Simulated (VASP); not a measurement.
Crystal: CaO.

```
Ca O
1.0
     0.00000    2.39755    2.39755
     2.39755    0.00000    2.39755
     2.39755    2.39755    0.00000
Ca O
1 1
Direct
  0.00000 0.00000 0.00000
  0.50000 0.50000 0.50000
```

Program: VASP 6.6.1. Alike in all runs: task single point; no spin polarisation; cell as given; smearing gaussian 0.01 eV.

Problem. Order these runs on this cell by their pressure, lowest first.
A. level PBE; potentials or basis VASP PAW PBE potentials, release 64 (Ca_sv, O); k mesh 10 × 10 × 10; cutoff (eV) 600
B. level r2SCAN; potentials or basis VASP PAW PBE potentials, release 64 (Ca_sv, O); k mesh 6 × 6 × 6; cutoff (eV) 660
C. level LDA; potentials or basis VASP PAW LDA potentials, release 64 (Ca_sv, O); k mesh 4 × 4 × 4; cutoff (eV) 600

Solution. C (-5.6 GPa), B (0.9 GPa), A (2.9 GPa).

Caveats: some runs use coarse meshes; the PAW data sets were made with another functional, which shifts forces and pressure a little (at least some runs).

Wall time of the runs with 2 atoms in the input: LDA single point, 2.4 s; PBE single point, 9.8 s; r2SCAN single point, 19 s. They ran on one MPI rank of Intel Xeon 6975P-C (Granite Rapids). The times give a sense of scale, and aren't a controlled comparison. The hosts were shared with other jobs.
